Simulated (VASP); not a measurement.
# Si4O in VASP: single point with PBE+D3(BJ)

Aim: the single point of Si4O with PBE+D3(BJ).

Everything below comes from runs of VASP 6.6.1. Logs are shortened: lines on timing, memory, paths and dates and some standing lists are left out, and cuts for length are marked.

### 1 The cell of the first run

The cell holds a slab with vacuum, 5 atoms: a = 3.833 Å, b = 3.833 Å, c = 21.203 Å, α = 90.00°, β = 90.00°, γ = 90.00°.

### 2 Single point, PBE+D3(BJ), collinear spin, ferromagnetic start

File INCAR:

```
PREC = Accurate
ENCUT = 520
EDIFF = 1E-6
ISMEAR = 0
SIGMA = 0.05
LREAL = False
LASPH = True
NELM = 200
ALGO = Normal
ISIF = 2
LWAVE = False
LCHARG = False
ISPIN = 2
MAGMOM = 0 0 0 0 2
LORBIT = 11
LDIPOL = True
IDIPOL = 3
DIPOL = 0.5 0.5 0.331
GGA = PE
IVDW = 12
NBANDS = 23
GGA_COMPAT = False
NELMDL = -8
```

File KPOINTS:

```
regular mesh
0
Gamma
  7 7 1
```

File POSCAR:

```
Si4O
1.0
    3.8333442603      0.0000000000      0.0000000000
    0.0000000000      3.8333442603      0.0000000000
    0.0000000000      0.0000000000     21.2034818054
Si O
4 1
Direct
    0.0000000000      0.5000000000      0.1886482624
    0.0000000000      0.0000000000      0.2525666261
    0.5000000000      0.0000000000      0.3191936744
    0.5000000000      0.5000000000      0.3821769405
    0.5000000000      0.5000000000      0.5142307242
```

Potentials or basis: VASP PAW PBE potentials, release 64 (Si, O).

The run is started by

```bash
cat potpaw_PBE.64/Si/POTCAR potpaw_PBE.64/O/POTCAR > POTCAR
mpirun -np 1 vasp_std > vasp.out
```

OUTCAR:

```text
PREC = Accurate
   ENCUT = 520
   EDIFF = 1E-6
   ISMEAR = 0
   LREAL = False
   LASPH = True
   NELM = 200
   ISIF = 2
   ISPIN = 2
   LORBIT = 11
   GGA = PE
   IVDW = 12
   NELMDL = -8
 IVDW          = 12

 ion  position               nearest neighbor table
   1  0.000  0.500  0.189-   2 2.35   2 2.35
   2  0.000  0.000  0.253-   1 2.35   1 2.35   3 2.38   3 2.38
   3  0.500  0.000  0.319-   4 2.34   4 2.34   2 2.38   2 2.38
   4  0.500  0.500  0.382-   3 2.34   3 2.34
   5  0.500  0.500  0.514-

  LATTYP: Found a simple tetragonal cell.
 ALAT       =     3.8333442603
 C/A-ratio  =     5.5313273125

  Lattice vectors:

 A1 = (   3.8333442603,   0.0000000000,   0.0000000000)
 A2 = (   0.0000000000,   3.8333442603,   0.0000000000)
 A3 = (   0.0000000000,   0.0000000000,  21.2034818054)

Analysis of symmetry for initial positions (statically):
=====================================================================
 Subroutine PRICEL returns:
 Original cell was already a primitive cell.

 Routine SETGRP: Setting up the symmetry group for a
 simple tetragonal supercell.

 Subroutine GETGRP returns: Found  4 space group operations
 (whereof  4 operations were pure point group operations)
 out of a pool of 16 trial point group operations.

The static configuration has the point symmetry C_2v.

Analysis of symmetry for dynamics (positions and initial velocities):
=====================================================================
 Subroutine PRICEL returns:
 Original cell was already a primitive cell.

 Routine SETGRP: Setting up the symmetry group for a
 simple tetragonal supercell.

 Subroutine GETGRP returns: Found  4 space group operations
 (whereof  4 operations were pure point group operations)
 out of a pool of 16 trial point group operations.

The dynamic configuration has the point symmetry C_2v.

Analysis of structural, dynamic, and magnetic symmetry:
=====================================================================
 Subroutine PRICEL returns:
 Original cell was already a primitive cell.

 Routine SETGRP: Setting up the symmetry group for a
 simple tetragonal supercell.

 Subroutine GETGRP returns: Found  4 space group operations
 (whereof  4 operations were pure point group operations)
 out of a pool of 16 trial point group operations.

The overall configuration has the point symmetry C_2v.

 Subroutine INISYM returns: Found  4 space group operations
 (whereof  4 operations are pure point group operations),
 and found     1 'primitive' translations

----------------------------------------------------------------------------------------

                                     Primitive cell

  volume of cell :     311.5752

  direct lattice vectors                    reciprocal lattice vectors
     3.833344260  0.000000000  0.000000000     0.260868822  0.000000000  0.000000000
     0.000000000  3.833344260  0.000000000     0.000000000  0.260868822  0.000000000
     0.000000000  0.000000000 21.203481805     0.000000000  0.000000000  0.047162066

  length of vectors
     3.833344260  3.833344260 21.203481805     0.260868822  0.260868822  0.047162066

  position of ions in fractional coordinates (direct lattice)
     0.000000000  0.500000000  0.188648262
     0.000000000  0.000000000  0.252566626
     0.500000000  0.000000000  0.319193674
     0.500000000  0.500000000  0.382176941
     0.500000000  0.500000000  0.514230724

  ion indices of the primitive-cell ions
   primitive index   ion index
                 1           1
                 2           2
                 3           3
                 4           4
                 5           5

----------------------------------------------------------------------------------------

 KPOINTS: regular mesh

Automatic generation of k-mesh.
 Grid dimensions read from file:
 generate k-points for:    7    7    1

 Generating k-lattice:

  Cartesian coordinates                     Fractional coordinates (reciprocal lattice)
     0.037266975  0.000000000  0.000000000     0.142857143  0.000000000  0.000000000
     0.000000000  0.037266975  0.000000000     0.000000000  0.142857143  0.000000000
     0.000000000  0.000000000  0.047162066     0.000000000  0.000000000  1.000000000

  Length of vectors
     0.037266975  0.037266975  0.047162066

  Shift w.r.t. Gamma in fractional coordinates (k-lattice)
     0.000000000  0.000000000  0.000000000

 Subroutine IBZKPT returns following result:
 ===========================================

 Found     16 irreducible k-points:

 Following reciprocal coordinates:
            Coordinates               Weight
  0.000000  0.000000  0.000000      1.000000
  0.142857  0.000000  0.000000      2.000000
  0.000000  0.142857  0.000000      2.000000
  0.285714  0.000000  0.000000      2.000000
  0.000000  0.285714  0.000000      2.000000
  0.428571  0.000000  0.000000      2.000000
[... 8 lines left out ...]
 -0.285714  0.428571  0.000000      4.000000
  0.428571  0.428571  0.000000      4.000000
   k-points           NKPTS =     16   k-points in BZ     NKDIM =     16   number of bands    NBANDS=     23
   number of dos      NEDOS =    301   number of ions     NIONS =      5
   total plane-waves  NPLWV = 144000
   dimension x,y,z NGX =    30 NGY =   30 NGZ =  160
   dimension x,y,z NGXF=    60 NGYF=   60 NGZF=  320
   ions per type =               4   1
   NGX,Y,Z   is equivalent  to a cutoff of  13.01, 13.01, 12.54 a.u.
   NGXF,Y,Z  is equivalent  to a cutoff of  26.02, 26.02, 25.09 a.u.
 SYSTEM =  unknown system
   PREC   = accura    normal or accurate (medium, high low for compatibility)
   ISTART =      0    job   : 0-new  1-cont  2-samecut
   ICHARG =      2    charge: 1-file 2-atom 10-const
   ISPIN  =      2    spin polarized calculation?
   LNONCOLLINEAR =      F non collinear calculations
   LSORBIT =      F    spin-orbit coupling
   LASPH  =      T    aspherical Exc in radial PAW
   ENCUT  =  520.0 eV  38.22 Ry    6.18 a.u.   7.13  7.13 39.42*2*pi/ulx,y,z
   NELM   =    200;   NELMIN=  2; NELMDL= -8     # of ELM steps
   EDIFF  = 0.1E-05   stopping-criterion for ELM
   LREAL  =      F    real-space projection
   EDIFFG = 0.1E-04   stopping-criterion for IOM
   NSW    =      0    number of steps for IOM
   IBRION =     -1    ionic relax: 0-MD 1-quasi-New 2-CG
   NFREE  =      0    steps in history (QN), initial steepest desc. (CG)
   ISIF   =      2    stress and relaxation
   ISYM   =      2    0-nonsym 1-usesym 2-fastsym
   POTIM  = 0.5000    time-step for ionic-motion
   TEBEG  =    0.0;   TEEND  =   0.0 temperature during run
   PSTRESS=    0.0 pullay stress
   NELECT =      22.0000    total number of electrons
   NUPDOWN=      -1.0000    fix difference up-down
   EMIN   =  10.00;   EMAX   =-10.00  energy-range for DOS
   EFERMI =   0.00;   METHOD = LEGACY
   ISMEAR =     0;   SIGMA  =   0.05  broadening in eV -4-tet -1-fermi 0-gaus
   EFERMI_NEDOS =   21; number of points for ismear=-14 and -15
   IALGO  =     38    algorithm
   IMIX   =      4    mixing-type and parameters
     AMIX     =   0.40;   BMIX     =  1.00
     AMIX_MAG =   1.60;   BMIX_MAG =  1.00
  volume/ion in A,a.u.               =      62.32       420.52
  Fermi-wavevector in a.u.,A,eV,Ry     =   0.676646  1.278675  6.229423  0.457850
  Thomas-Fermi vector in A             =   1.754020
   LORBIT       =     11    0 simple, 1 ext, 2 COOP (PROOUT), +10 PAW based schemes
   GGA     = PE    functional components
   LHFCALC =     F    Hartree Fock is set to
   AEXX    =    0.0000 exact exchange contribution
   IVDW    =    12    specifies the selected vdW correction
   LEPSILON=     F    determine dielectric tensor
   LRPA    =     F    only Hartree local field effects (RPA)
 spin polarized calculation
 Gauss-broadening in eV      SIGMA  =   0.05
  energy-cutoff  :      520.00
  volume of cell :      311.58
 maximum number of plane-waves:      8422
 NGX is ok and might be reduce to    30

 dipolmoment           0.000000      0.000000     -0.000018 electrons x Angstroem

 number of electron      22.0000007 magnetization       1.6000299

 dipolmoment           0.000000      0.000000      0.183282 electrons x Angstroem

 Free energy of the ion-electron system (eV)
  ---------------------------------------------------
  ext. energy  EPLUGINS =         0.00000000
  ---------------------------------------------------
  free energy    TOTEN  =       -20.59511297 eV

  energy without entropy =      -20.58942607  energy(sigma->0) =      -20.59226952

 E-fermi :  -3.0220     XC(G=0):  -3.8203

 val. band max:       -3.0298955542   @ k =   0.2857   0.0000   0.0000
 cond. band min:      -3.0041863977   @ k =   0.1429   0.0000   0.0000
 fundamental gap:      0.0257091565
 Fermi energy:        -3.0220109291

 spin component 1

 k-point     1 :       0.0000    0.0000    0.0000
  band No.  band energies     occupation
      1     -20.5831      1.00000
      2     -14.0565      1.00000
      3     -11.8937      1.00000
      4      -8.5589      1.00000
      5      -5.7971      1.00000
      6      -5.6660      1.00000
[... 15 lines left out ...]
     22       3.6646      0.00000
     23       4.3545      0.00000

 k-point     2 :       0.1429    0.0000    0.0000
  band No.  band energies     occupation
      1     -20.5786      1.00000
      2     -13.8959      1.00000
      3     -11.8436      1.00000
      4      -8.4671      1.00000
      5      -6.1816      1.00000
      6      -5.6598      1.00000
[... 15 lines left out ...]
     22       3.7517      0.00000
     23       3.9455      0.00000
[... 336 lines left out ...]
     22       4.6712      0.00000
     23       5.5535      0.00000

 k-point    16 :       0.4286    0.4286    0.0000
  band No.  band energies     occupation
      1     -20.5386      1.00000
      2     -11.3031      1.00000
      3     -10.4749      1.00000
      4      -9.7231      1.00000
      5      -9.2200      1.00000
      6      -6.3341      1.00000
[... 15 lines left out ...]
     22       5.6819      0.00000
     23       6.1595      0.00000
 Fermi energy:        -3.0220109291

 spin component 2

 k-point     1 :       0.0000    0.0000    0.0000
  band No.  band energies     occupation
      1     -17.8639      1.00000
      2     -14.0586      1.00000
      3     -11.8984      1.00000
      4      -8.5662      1.00000
      5      -5.1305      1.00000
      6      -5.0149      1.00000
[... 15 lines left out ...]
     22       3.8067      0.00000
     23       4.3509      0.00000

 k-point     2 :       0.1429    0.0000    0.0000
  band No.  band energies     occupation
      1     -17.8576      1.00000
      2     -13.8982      1.00000
      3     -11.8494      1.00000
      4      -8.4748      1.00000
      5      -6.1223      1.00000
      6      -5.0180      1.00000
[... 15 lines left out ...]
     22       3.7808      0.00000
     23       4.0733      0.00000
[... 336 lines left out ...]
     22       4.6562      0.00000
     23       5.5875      0.00000

 k-point    16 :       0.4286    0.4286    0.0000
  band No.  band energies     occupation
      1     -17.8022      1.00000
      2     -11.3087      1.00000
      3     -10.4826      1.00000
      4      -9.7289      1.00000
      5      -9.2372      1.00000
      6      -6.3238      1.00000
[... 15 lines left out ...]
     22       5.6908      0.00000
     23       6.1618      0.00000

------------------------ aborting loop because EDIFF is reached ----------------------------------------

 vacuum level on the upper side and lower side of the slab       (xc-potential included)         1.026        -1.074

 Edisp (eV)   -0.97729

 E8    (eV) :    -0.4171

  FORCE on cell =-STRESS in cart. coord.  units (eV):
  Direction    XX          YY          ZZ          XY          YZ          ZX
  --------------------------------------------------------------------------------------
  -------------------------------------------------------------------------------------
  Total      -4.46172    -0.76595    -4.81972     0.00000     0.00000     0.00000
  in kB     -22.94301    -3.93864   -24.78388     0.00000     0.00000     0.00000
  external pressure =      -17.22 kB  Pullay stress =        0.00 kB

 VOLUME and BASIS-vectors are now :
 -----------------------------------------------------------------------------
  energy-cutoff  :      520.00
  volume of cell :      311.58
      direct lattice vectors                 reciprocal lattice vectors
     3.833344260  0.000000000  0.000000000     0.260868822  0.000000000  0.000000000
     0.000000000  3.833344260  0.000000000     0.000000000  0.260868822  0.000000000
     0.000000000  0.000000000 21.203481805     0.000000000  0.000000000  0.047162066

 POSITION                                       TOTAL-FORCE (eV/Angst)
 -----------------------------------------------------------------------------------
      0.00000      1.91667      4.00000         0.000000      0.000000     -0.102587
      0.00000      0.00000      5.35529         0.000000      0.000000      0.228252
      1.91667      0.00000      6.76802         0.000000      0.000000      0.210703
      1.91667      1.91667      8.10348         0.000000      0.000000      1.200048
      1.91667      1.91667     10.90348         0.000000      0.000000     -1.536416
 -----------------------------------------------------------------------------------
    total drift:                                0.000000      0.000000      0.000106

  FREE ENERGIE OF THE ION-ELECTRON SYSTEM (eV)
  ---------------------------------------------------
  free  energy   TOTEN  =       -21.5723993142 eV

  energy  without entropy=      -21.5667124145  energy(sigma->0) =      -21.56955586

 vacuum level on the upper side and lower side of the slab         4.398         2.207

 total charge

# of ion       s       p       d       tot
------------------------------------------
    1        0.866   0.720   0.000   1.586
    2        0.776   0.892   0.000   1.668
    3        0.777   0.892   0.000   1.668
    4        0.847   0.698   0.000   1.545
    5        1.621   2.956   0.000   4.577
--------------------------------------------------
tot          4.888   6.158   0.000  11.045

 magnetization (x)

# of ion       s       p       d       tot
------------------------------------------
    1        0.001  -0.011   0.000  -0.010
    2        0.002  -0.005   0.000  -0.003
    3        0.005  -0.007   0.000  -0.002
    4        0.009  -0.014   0.000  -0.005
    5        0.013   1.313   0.000   1.326
--------------------------------------------------
tot          0.029   1.276   0.000   1.305
```

Wall time 5.8 min (1 thread of Oxide Virtual Turin-like, shared host); peak memory 0.53 GiB.

Results:

```
Free energy                                           : -21.5724 eV
Largest force                                         : 1.536 eV/Å
Net moment                                            : 1.60 μB per cell
Site moments                                          : Si -0.01, -0.00 (each value once); O +1.33 μB
Valence electrons inside the program's atomic spheres : Si 1.59, 1.67, 1.54 (each value once); O 4.58
Dispersion energy per atom                            : -0.195 eV
```

Forces in eV/Å, atoms in the order of the input:
```
Si   0.000  0.000 -0.103
Si   0.000  0.000  0.228
Si   0.000  0.000  0.211
Si   0.000  0.000  1.200
O    0.000  0.000 -1.536
```
